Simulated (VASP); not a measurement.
# Ti3C2 (P-6m2) in VASP: notebook, part 2 of 2

VASP 6.6.1. The steps go on from the part before.

## 3. Single point, PBEsol (the distance across one plane changed)

Input file INCAR:

```
SYSTEM = Ti3C2
PREC     = Accurate       ! precision mode
ENCUT    = 520            ! plane-wave cutoff, eV
EDIFF    = 1E-7           ! SCF threshold, eV
ISMEAR   = 0              ! smearing method
SIGMA    = 0.15           ! smearing width, eV
LREAL    = .False.        ! projectors in reciprocal space
LASPH    = .True.         ! aspherical terms in the spheres
NELM     = 100            ! most SCF steps
ALGO     = Normal         ! electronic algorithm
ISIF     = 2              ! what is computed and relaxed
LWAVE    = .False.        ! write WAVECAR
LCHARG   = .False.        ! write CHGCAR
GGA      = PS             ! functional
NBANDS   = 55             ! bands
```

Input file KPOINTS:

```
Automatic mesh
0
Gamma
  15 15 3
  0 0 0
```

Input file POSCAR:

```
Ti3C2
1.0
   -3.0420899207      0.0000000000      0.0000000000
   -1.5210449603     -2.6345271519      0.0000000000
    0.0000000000      0.0000000000     20.9846493960
Ti C
6 4
Direct
    0.3333333333      0.3333333333      0.4240126530
    0.6666666667      0.6666666667      0.0669742981
    0.6666666667      0.6666666667      0.6471024117
    0.3333333333      0.3333333333      0.2900640568
    0.0000000000      0.0000000000      0.5355575323
    0.0000000000      0.0000000000      0.1785191774
    0.6666666667      0.6666666667      0.4744190363
    0.3333333333      0.3333333333      0.1173806814
    0.6666666667      0.6666666667      0.2396576735
    0.3333333333      0.3333333333      0.5966960284
```

Potentials or basis: VASP PAW PBE potentials, release 64 (Ti_sv, C).

Launch:

```console
$ cat potpaw_PBE.64/Ti_sv/POTCAR potpaw_PBE.64/C/POTCAR > POTCAR
$ mpirun -np 1 vasp_std > vasp.out
```

OUTCAR:

```text
SYSTEM = Ti3C2
   PREC = Accurate
   ENCUT = 520
   EDIFF = 1E-7
   ISMEAR = 0
   LREAL = .False.
   LASPH = .True.
   NELM = 100
   ISIF = 2
   GGA = PS

 ion  position               nearest neighbor table
   1  0.333  0.333  0.424-   7 2.05   7 2.05   7 2.05   4 2.81
   2  0.667  0.667  0.067-   8 2.05   8 2.05   8 2.05
   3  0.667  0.667  0.647-  10 2.05  10 2.05  10 2.05
   4  0.333  0.333  0.290-   9 2.05   9 2.05   9 2.05   1 2.81
   5  0.000  0.000  0.536-   7 2.18   7 2.18   7 2.18  10 2.18  10 2.18  10 2.18
   6  0.000  0.000  0.179-   8 2.18   8 2.18   8 2.18   9 2.18   9 2.18   9 2.18
   7  0.667  0.667  0.474-   1 2.05   1 2.05   1 2.05   5 2.18   5 2.18   5 2.18
   8  0.333  0.333  0.117-   2 2.05   2 2.05   2 2.05   6 2.18   6 2.18   6 2.18
   9  0.667  0.667  0.240-   4 2.05   4 2.05   4 2.05   6 2.18   6 2.18   6 2.18
  10  0.333  0.333  0.597-   3 2.05   3 2.05   3 2.05   5 2.18   5 2.18   5 2.18

  LATTYP: Found a hexagonal cell.
 ALAT       =     3.0420899207
 C/A-ratio  =     6.8981029303

  Lattice vectors:

[... 206 lines left out ...]
      2     -51.5461      2.00000
      3     -51.5328      2.00000
      4     -51.5029      2.00000
      5     -51.2695      2.00000
      6     -51.2689      2.00000
[... 1381 lines left out ...]
     54       7.8977      0.00000
     55       7.9970      0.00000

 [... further k-points ...]

------------------------ aborting loop because EDIFF is reached ----------------------------------------

  FORCE on cell =-STRESS in cart. coord.  units (eV):
  Direction    XX          YY          ZZ          XY          YZ          ZX
  --------------------------------------------------------------------------------------
  -------------------------------------------------------------------------------------
  Total        0.4646868      0.4646868     -0.4918786     -0.0000000      0.0000000      0.0000000
  in kB        4.4268468      4.4268468     -4.6858902     -0.0000000      0.0000000      0.0000000
  external PRESSURE =       1.3892678 kB  Pullay stress =       0.0000000 kB

 VOLUME and BASIS-vectors are now :
 -----------------------------------------------------------------------------
  energy-cutoff  :      520.00
  volume of cell :      168.18
      direct lattice vectors                 reciprocal lattice vectors
    -3.042089921  0.000000000  0.000000000    -0.328721381  0.189787378  0.000000000
    -1.521044960 -2.634527152  0.000000000     0.000000000 -0.379574756  0.000000000
     0.000000000  0.000000000 20.984649396     0.000000000  0.000000000  0.047653882

 POSITION                                       TOTAL-FORCE (eV/Angst)
 -----------------------------------------------------------------------------------
     -1.52104     -0.87818      8.89776        -0.000000     -0.000000      0.071722
     -3.04209     -1.75635      1.40543         0.000000      0.000000      0.340455
     -3.04209     -1.75635     13.57922         0.000000      0.000000     -0.340455
     -1.52104     -0.87818      6.08689        -0.000000     -0.000000     -0.071722
      0.00000      0.00000     11.23849        -0.000000     -0.000000     -0.013004
      0.00000      0.00000      3.74616        -0.000000     -0.000000      0.013004
     -3.04209     -1.75635      9.95552        -0.000000      0.000000     -0.068873
     -1.52104     -0.87818      2.46319         0.000000     -0.000000     -0.390891
     -3.04209     -1.75635      5.02913        -0.000000     -0.000000      0.068873
     -1.52104     -0.87818     12.52146        -0.000000     -0.000000      0.390891
 -----------------------------------------------------------------------------------
    total drift:                               -0.000000     -0.000000     -0.000076

  FREE ENERGIE OF THE ION-ELECTRON SYSTEM (eV)
  ---------------------------------------------------
  free  energy   TOTEN  =       -94.5597794802 eV

  energy  without entropy=      -94.4807845523  energy(sigma->0) =      -94.52028202
```

stdout:

```text
POSCAR found type information on POSCAR TiC
 POSCAR found :  2 types and      10 ions
 scaLAPACK will be used
 -----------------------------------------------------------------------------
|                                                                             |
|                                                                             |
|     You enforced a specific xc type in the INCAR file but a different       |
|     I HOPE YOU KNOW WHAT YOU ARE DOING!                                     |
|                                                                             |
 -----------------------------------------------------------------------------

 LDA part: xc-table for (Slater+PW92), standard interpolation
 POSCAR, INCAR and KPOINTS ok, starting setup
 FFT: planning ... GRIDC
 FFT: planning ... GRID_SOFT
 FFT: planning ... GRID
 WAVECAR not read
 entering main loop
```

It took 8 min on 1 thread of Intel Xeon 6975P-C (Granite Rapids), shared host; peak memory 0.51 GiB.

What came out:

```yaml
Free_energy: -94.5598 eV
Largest_force: 0.391 eV/Å
Band_gap_on_the_k_mesh: zero (bands 44 and 45 overlap by 0.67 eV)
```

Forces on the atoms (eV/Å):
```
Ti   0.000  0.000  0.072
Ti   0.000  0.000  0.340
Ti   0.000  0.000 -0.340
Ti   0.000  0.000 -0.072
Ti   0.000  0.000 -0.013
Ti   0.000  0.000  0.013
C    0.000  0.000 -0.069
C    0.000  0.000 -0.391
C    0.000  0.000  0.069
C    0.000  0.000  0.391
```

Caveat: the cell differs from its parent crystal (the distance across one plane changed); there is no dipole correction, which matters where the two faces differ; the PAW data sets were made with another functional, which shifts forces and pressure a little.
